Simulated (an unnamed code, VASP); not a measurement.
## C: VASP beside the unnamed code

```
CELL_PARAMETERS angstrom
5.77013 0.00000 0.00000
-2.88506 4.99708 0.00000
0.00000 0.00000 1.29349
ATOMIC_POSITIONS crystal
C 0.00000 0.00000 0.00000
C 0.33333 0.66667 0.50000
C 0.66667 0.33333 0.50000
```

Alike in both runs: task single point; functional LDA; k mesh 7 × 7 × 27; occupations fermi-dirac, width 0.1 eV; no spin polarisation.

|  | VASP | unnamed code |
| --- | --- | --- |
| version | VASP 6.6.1 | unnamed code |
| potentials or method | VASP PAW LDA potentials, release 64 (C), cutoff 520 eV | plane waves (420 eV) with PAW, scalar-relativistic |
| valence electrons in the cell | 12 | 12 |

|  | VASP | unnamed code | unnamed code less VASP |
| --- | --- | --- | --- |
| pressure (GPa) | -7.1 | -7.1 | +0.05 |
| traceless stress, the component that is largest in VASP (GPa) | -14.33 | -14.42 | -0.082 |

LDA's correlation is that of Perdew and Zunger in VASP and of Perdew and Wang (1992) in the unnamed code.

Cost of the runs:

|  | VASP | unnamed code |
| --- | --- | --- |
| wall time | not given | 1.3 s |
| run on | 1 core | 2 threads |
| processor | Intel Xeon Platinum 8488C (Sapphire Rapids) | Arm Neoverse V1 |
| launch command | `mpirun -np 1 vasp_std > vasp.out` | not recorded |

Each run was timed once on a host shared with other jobs, which can slow it. A run may also have computed things that aren't shown. The unnamed code was a development build.
